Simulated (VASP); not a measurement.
# CdSe (F-43m) in VASP: single point with HSE06

Aim: the single point of CdSe with HSE06.

Program: VASP 6.6.1. These are calculated values, not measurements. Logs are shortened: lines on timing, memory, paths and dates and some standing lists are left out, and cuts for length are marked.

**1. The cell of the first run**

It takes space group F-43m (No. 216, cubic). Conventional cell: a = 6.382 Å, b = 6.382 Å, c = 6.382 Å, α = 90.00°, β = 90.00°, γ = 90.00°. Within 3.6 Å of Cd (site symmetry -43m) lie 4 Se at 2.76 Å. Se (site symmetry -43m) has 4 Cd at 2.76 Å within 3.6 Å.

**2. Single point, HSE06 (strain +4.0%)**

POSCAR

```
CdSe
1.0
    0.0000000000      3.1911057595      3.1911057595
    3.1911057595      0.0000000000      3.1911057595
    3.1911057595      3.1911057595      0.0000000000
Cd Se
1 1
Direct
    0.0000000000      0.0000000000      0.0000000000
    0.2500000000      0.2500000000      0.2500000000
```

INCAR.step1

```
SYSTEM = CdSe
PREC     = Accurate       ! precision mode
ENCUT    = 520            ! plane-wave cutoff, eV
EDIFF    = 1E-5           ! SCF threshold, eV
ISMEAR   = 0              ! smearing method
SIGMA    = 0.01           ! smearing width, eV
LREAL    = .FALSE.        ! projectors in reciprocal space
LASPH    = .TRUE.         ! aspherical terms in the spheres
NELM     = 60             ! most SCF steps
ALGO     = Normal         ! electronic algorithm
ISIF     = 2              ! what is computed and relaxed
LWAVE    = .TRUE.         ! write WAVECAR
NBANDS   = 16             ! bands
GGA      = PE             ! functional
```

INCAR.step2

```
SYSTEM = CdSe
PREC     = Accurate       ! precision mode
ENCUT    = 520            ! plane-wave cutoff, eV
EDIFF    = 1E-6           ! SCF threshold, eV
ISMEAR   = 0              ! smearing method
SIGMA    = 0.01           ! smearing width, eV
LREAL    = .FALSE.        ! projectors in reciprocal space
LASPH    = .TRUE.         ! aspherical terms in the spheres
NELM     = 60             ! most SCF steps
ALGO     = Normal         ! electronic algorithm
ISIF     = 2              ! what is computed and relaxed
LWAVE    = .FALSE.        ! write WAVECAR
LCHARG   = .TRUE.         ! write CHGCAR
GGA      = PE             ! functional
LHFCALC  = .TRUE.         ! exact exchange
HFSCREEN = 0.2079         ! screening, 1/A
PRECFOCK = Normal       
LELF     = .TRUE.         ! ELF
LVHAR    = .TRUE.       
NBANDS   = 16             ! bands
ISTART   = 1
```

KPOINTS

```
regular mesh
0
G
  6 6 6
  0 0 0
```

Potentials or basis: VASP PAW PBE potentials, release 64 (Cd, Se).

Launch:

```bash
$ cat potpaw_PBE.64/Cd/POTCAR potpaw_PBE.64/Se/POTCAR > POTCAR
$ cp INCAR.step1 INCAR
$ mpirun -np 1 vasp_std > vasp.out
$ cp INCAR.step2 INCAR
$ mpirun -np 1 vasp_std > vasp.out
```

OUTCAR:

```text
SYSTEM = CdSe
   PREC = Accurate
   ENCUT = 520
   EDIFF = 1E-6
   ISMEAR = 0
   LREAL = .FALSE.
   LASPH = .TRUE.
   NELM = 60
   ISIF = 2
   GGA = PE
   LHFCALC = .TRUE.
   HFSCREEN = 0.2079
   PRECFOCK = Normal
   ISTART = 1

 ion  position               nearest neighbor table
   1  0.000  0.000  0.000-   2 2.76   2 2.76   2 2.76   2 2.76
   2  0.250  0.250  0.250-   1 2.76   1 2.76   1 2.76   1 2.76

  LATTYP: Found a face centered cubic cell.
 ALAT       =     6.3822115190

  Lattice vectors:

 A1 = (   0.0000000000,   3.1911057595,   3.1911057595)
 A2 = (   3.1911057595,   0.0000000000,   3.1911057595)
 A3 = (   3.1911057595,   3.1911057595,   0.0000000000)

Analysis of symmetry for initial positions (statically):
=====================================================================
 Subroutine PRICEL returns:
 Original cell was already a primitive cell.

 Routine SETGRP: Setting up the symmetry group for a
 face centered cubic supercell.

 Subroutine GETGRP returns: Found 24 space group operations
 (whereof 24 operations were pure point group operations)
 out of a pool of 48 trial point group operations.

The static configuration has the point symmetry T_d .

Analysis of symmetry for dynamics (positions and initial velocities):
=====================================================================
 Subroutine PRICEL returns:
 Original cell was already a primitive cell.

 Routine SETGRP: Setting up the symmetry group for a
 face centered cubic supercell.

 Subroutine GETGRP returns: Found 24 space group operations
 (whereof 24 operations were pure point group operations)
 out of a pool of 48 trial point group operations.

The dynamic configuration has the point symmetry T_d .

 Subroutine INISYM returns: Found 24 space group operations
 (whereof 24 operations are pure point group operations),
 and found     1 'primitive' translations

----------------------------------------------------------------------------------------

                                     Primitive cell

  volume of cell :      64.9911

  direct lattice vectors                    reciprocal lattice vectors
     0.000000000  3.191105760  3.191105760    -0.156685500  0.156685500  0.156685500
     3.191105760  0.000000000  3.191105760     0.156685500 -0.156685500  0.156685500
     3.191105760  3.191105760  0.000000000     0.156685500  0.156685500 -0.156685500

  length of vectors
     4.512905044  4.512905044  4.512905044     0.271387246  0.271387246  0.271387246

  position of ions in fractional coordinates (direct lattice)
     0.000000000  0.000000000  0.000000000
     0.250000000  0.250000000  0.250000000

  ion indices of the primitive-cell ions
   primitive index   ion index
                 1           1
                 2           2

----------------------------------------------------------------------------------------

 KPOINTS: regular mesh

Automatic generation of k-mesh.
 Grid dimensions read from file:
 generate k-points for:    6    6    6

 Generating k-lattice:

  Cartesian coordinates                     Fractional coordinates (reciprocal lattice)
    -0.026114250  0.026114250  0.026114250     0.166666667  0.000000000  0.000000000
     0.026114250 -0.026114250  0.026114250     0.000000000  0.166666667  0.000000000
     0.026114250  0.026114250 -0.026114250     0.000000000  0.000000000  0.166666667

  Length of vectors
     0.045231208  0.045231208  0.045231208

  Shift w.r.t. Gamma in fractional coordinates (k-lattice)
     0.000000000  0.000000000  0.000000000

 Subroutine IBZKPT returns following result:
 ===========================================

 Found     16 irreducible k-points:

 Following reciprocal coordinates:
            Coordinates               Weight
  0.000000  0.000000  0.000000      1.000000
  0.166667  0.000000  0.000000      8.000000
  0.333333  0.000000  0.000000      8.000000
  0.500000  0.000000  0.000000      4.000000
  0.166667  0.166667  0.000000      6.000000
  0.333333  0.166667  0.000000     24.000000
[... 8 lines left out ...]
 -0.333333  0.333333  0.166667     24.000000
 -0.333333  0.500000  0.166667     12.000000
   k-points           NKPTS =     16   k-points in BZ     NKDIM =    216   number of bands    NBANDS=     16
   number of dos      NEDOS =    301   number of ions     NIONS =      2
   total plane-waves  NPLWV =  46656
   dimension x,y,z NGX =    36 NGY =   36 NGZ =   36
   dimension x,y,z NGXF=    72 NGYF=   72 NGZF=   72
   ions per type =               1   1
   NGX,Y,Z   is equivalent  to a cutoff of  13.26, 13.26, 13.26 a.u.
   NGXF,Y,Z  is equivalent  to a cutoff of  26.52, 26.52, 26.52 a.u.
 SYSTEM =  CdSe
   PREC   = accura    normal or accurate (medium, high low for compatibility)
   ISTART =      1    job   : 0-new  1-cont  2-samecut
   ICHARG =      0    charge: 1-file 2-atom 10-const
   ISPIN  =      1    spin polarized calculation?
   LNONCOLLINEAR =      F non collinear calculations
   LSORBIT =      F    spin-orbit coupling
   LASPH  =      T    aspherical Exc in radial PAW
   ENCUT  =  520.0 eV  38.22 Ry    6.18 a.u.   8.39  8.39  8.39*2*pi/ulx,y,z
   NELM   =     60;   NELMIN=  2; NELMDL=  0     # of ELM steps
   EDIFF  = 0.1E-05   stopping-criterion for ELM
   LREAL  =      F    real-space projection
   EDIFFG = 0.1E-04   stopping-criterion for IOM
   NSW    =      0    number of steps for IOM
   IBRION =     -1    ionic relax: 0-MD 1-quasi-New 2-CG
   NFREE  =      0    steps in history (QN), initial steepest desc. (CG)
   ISIF   =      2    stress and relaxation
   ISYM   =      3    0-nonsym 1-usesym 2-fastsym
   POTIM  = 0.5000    time-step for ionic-motion
   TEBEG  =    0.0;   TEEND  =   0.0 temperature during run
   PSTRESS=    0.0 pullay stress
   NELECT =      18.0000    total number of electrons
   NUPDOWN=      -1.0000    fix difference up-down
   EMIN   =  10.00;   EMAX   =-10.00  energy-range for DOS
   EFERMI =   0.00;   METHOD = LEGACY
   ISMEAR =     0;   SIGMA  =   0.01  broadening in eV -4-tet -1-fermi 0-gaus
   EFERMI_NEDOS =   21; number of points for ismear=-14 and -15
   IALGO  =     38    algorithm
   IMIX   =      1    mixing-type and parameters
     AMIX     =   0.40;   BMIX     =  1.00
     AMIX_MAG =   1.60;   BMIX_MAG =  1.00
  volume/ion in A,a.u.               =      32.50       219.29
  Fermi-wavevector in a.u.,A,eV,Ry     =   1.067123  2.016570 15.493654  1.138751
  Thomas-Fermi vector in A             =   2.202729
   LORBIT       =      0    0 simple, 1 ext, 2 COOP (PROOUT), +10 PAW based schemes
   GGA     = PE    functional components
   LHFCALC =     T    Hartree Fock is set to
   PRECFOCK=normal    Normal, Fast or Accurate (Low or Medium for compatibility)
   ENCUT4O =  -1.0   cutoff for four orbital integrals eV
   NKREDX  =     1    reduce k-point grid by
   NKREDY  =     1    reduce k-point grid by
   NKREDZ  =     1    reduce k-point grid by
   AEXX    =    0.2500 exact exchange contribution
   HFSCREEN=    0.2079 screening length (either q_TF or 0.3 A-1)
   HFSCREENC=   0.2079 screening length for correlation (either q_TF or 0.3 A-1)
   ENCUTFOCK=  -1.0 apply spherical cutoff to Coloumb kernel
   IVDW    =     0    specifies the selected vdW correction
   LEPSILON=     F    determine dielectric tensor
   LRPA    =     F    only Hartree local field effects (RPA)
 non-spin polarized calculation
 Gauss-broadening in eV      SIGMA  =   0.01
  energy-cutoff  :      520.00
  volume of cell :       64.99
 maximum number of plane-waves:      1807
 NGX is ok and might be reduce to    36

 number of electron      17.9999998 magnetization

 Free energy of the ion-electron system (eV)
  ---------------------------------------------------
  ext. energy  EPLUGINS =         0.00000000
  ---------------------------------------------------
  free energy    TOTEN  =        -6.74563495 eV

  energy without entropy =       -6.74563495  energy(sigma->0) =       -6.74563495

 E-fermi :  -0.5707     XC(G=0):  -6.8881

 val. band max:       -0.6676088208   @ k =   0.0000   0.0000   0.0000
 cond. band min:       0.5175405601   @ k =   0.0000   0.0000   0.0000
 fundamental gap:      1.1851493809
 Fermi energy:        -0.5706879014

 k-point     1 :       0.0000    0.0000    0.0000
  band No.  band energies     occupation
      1     -13.6218      2.00000
      2      -9.4899      2.00000
      3      -9.4899      2.00000
      4      -9.4899      2.00000
      5      -9.2487      2.00000
      6      -9.2487      2.00000
[... 8 lines left out ...]
     15      11.1808      0.00000
     16      11.1808      0.00000

 k-point     2 :       0.1667    0.0000    0.0000
  band No.  band energies     occupation
      1     -13.5512      2.00000
      2      -9.4716      2.00000
      3      -9.4716      2.00000
      4      -9.4106      2.00000
      5      -9.2490      2.00000
      6      -9.2490      2.00000
[... 8 lines left out ...]
     15      10.2687      0.00000
     16      10.5066      0.00000

 k-point     3 :       0.3333    0.0000    0.0000
  band No.  band energies     occupation
      1     -13.4100      2.00000
      2      -9.4407      2.00000
      3      -9.4407      2.00000
      4      -9.2431      2.00000
      5      -9.2431      2.00000
      6      -9.1839      2.00000
[... 8 lines left out ...]
     15      10.6576      0.00000
     16      10.6576      0.00000

 k-point     4 :       0.5000    0.0000    0.0000
  band No.  band energies     occupation
      1     -13.3399      2.00000
      2      -9.4290      2.00000
      3      -9.4290      2.00000
      4      -9.2358      2.00000
      5      -9.2358      2.00000
      6      -9.0177      2.00000
[... 8 lines left out ...]
     15      12.1581      0.00000
     16      12.1581      0.00000

 k-point     5 :       0.1667    0.1667    0.0000
  band No.  band energies     occupation
      1     -13.5279      2.00000
      2      -9.4528      2.00000
      3      -9.4528      2.00000
      4      -9.4113      2.00000
      5      -9.2575      2.00000
      6      -9.2400      2.00000
[... 8 lines left out ...]
     15      11.4395      0.00000
     16      11.4788      0.00000

 k-point     6 :       0.3333    0.1667    0.0000
  band No.  band energies     occupation
      1     -13.4110      2.00000
      2      -9.4286      2.00000
      3      -9.4176      2.00000
      4      -9.2921      2.00000
      5      -9.2327      2.00000
      6      -9.2021      2.00000
[... 8 lines left out ...]
     15      11.5943      0.00000
     16      11.7678      0.00000
[... 115 lines left out ...]
 k-point    13 :       0.5000    0.5000    0.0000
  band No.  band energies     occupation
      1     -13.2522      2.00000
      2      -9.3370      2.00000
      3      -9.3305      2.00000
      4      -9.3305      2.00000
      5      -9.2139      2.00000
      6      -8.9531      2.00000
[... 8 lines left out ...]
     15      12.6502      0.00000
     16      12.8708      0.00000

 k-point    14 :       0.5000    0.3333    0.1667
  band No.  band energies     occupation
      1     -13.3196      2.00000
      2      -9.3980      2.00000
      3      -9.3879      2.00000
      4      -9.2826      2.00000
      5      -9.2325      2.00000
      6      -9.0359      2.00000
[... 8 lines left out ...]
     15      11.9810      0.00000
     16      13.0332      0.00000

 k-point    15 :      -0.3333    0.3333    0.1667
  band No.  band energies     occupation
      1     -13.2746      2.00000
      2      -9.3911      2.00000
      3      -9.3734      2.00000
      4      -9.2675      2.00000
      5      -9.2405      2.00000
      6      -8.9199      2.00000
[... 8 lines left out ...]
     15      11.8205      0.00000
     16      12.9239      0.00000

 k-point    16 :      -0.3333    0.5000    0.1667
  band No.  band energies     occupation
      1     -13.2526      2.00000
      2      -9.3647      2.00000
      3      -9.3579      2.00000
      4      -9.2879      2.00000
      5      -9.2309      2.00000
      6      -8.8995      2.00000
[... 8 lines left out ...]
     15      12.7143      0.00000
     16      12.9172      0.00000

------------------------ aborting loop because EDIFF is reached ----------------------------------------

  FORCE on cell =-STRESS in cart. coord.  units (eV):
  Direction    XX          YY          ZZ          XY          YZ          ZX
  --------------------------------------------------------------------------------------
  -------------------------------------------------------------------------------------
  Total       -1.7640966     -1.7640966     -1.7640966     -0.0000000      0.0000000      0.0000000
  in kB      -43.4889925    -43.4889925    -43.4889925     -0.0000000      0.0000000      0.0000000
  external PRESSURE =     -43.4889925 kB  Pullay stress =       0.0000000 kB

 VOLUME and BASIS-vectors are now :
 -----------------------------------------------------------------------------
  energy-cutoff  :      520.00
  volume of cell :       64.99
      direct lattice vectors                 reciprocal lattice vectors
     0.000000000  3.191105760  3.191105760    -0.156685500  0.156685500  0.156685500
     3.191105760  0.000000000  3.191105760     0.156685500 -0.156685500  0.156685500
     3.191105760  3.191105760  0.000000000     0.156685500  0.156685500 -0.156685500

 POSITION                                       TOTAL-FORCE (eV/Angst)
 -----------------------------------------------------------------------------------
      0.00000      0.00000      0.00000         0.000000      0.000000      0.000000
      1.59555      1.59555      1.59555        -0.000000     -0.000000     -0.000000
 -----------------------------------------------------------------------------------
    total drift:                                0.000019      0.000021      0.000014

  FREE ENERGIE OF THE ION-ELECTRON SYSTEM (eV)
  ---------------------------------------------------
  free  energy   TOTEN  =        -6.7456349503 eV

  energy  without entropy=       -6.7456349503  energy(sigma->0) =       -6.74563495
```

Wall time 1.7 h (1 thread of Oxide Virtual Turin-like, shared host); peak memory 0.32 GiB.

Results:

- Free energy: -6.7456 eV
- Pressure: -4.3 GPa
- Band gap on the k mesh: 1.19 eV

Caveat: the cell differs from its parent crystal (strain +4.0%); the cell stands under tension; the structure was generated, so it needn't be the stable form of CdSe; the PAW data sets were made with another functional, which shifts forces and pressure a little.
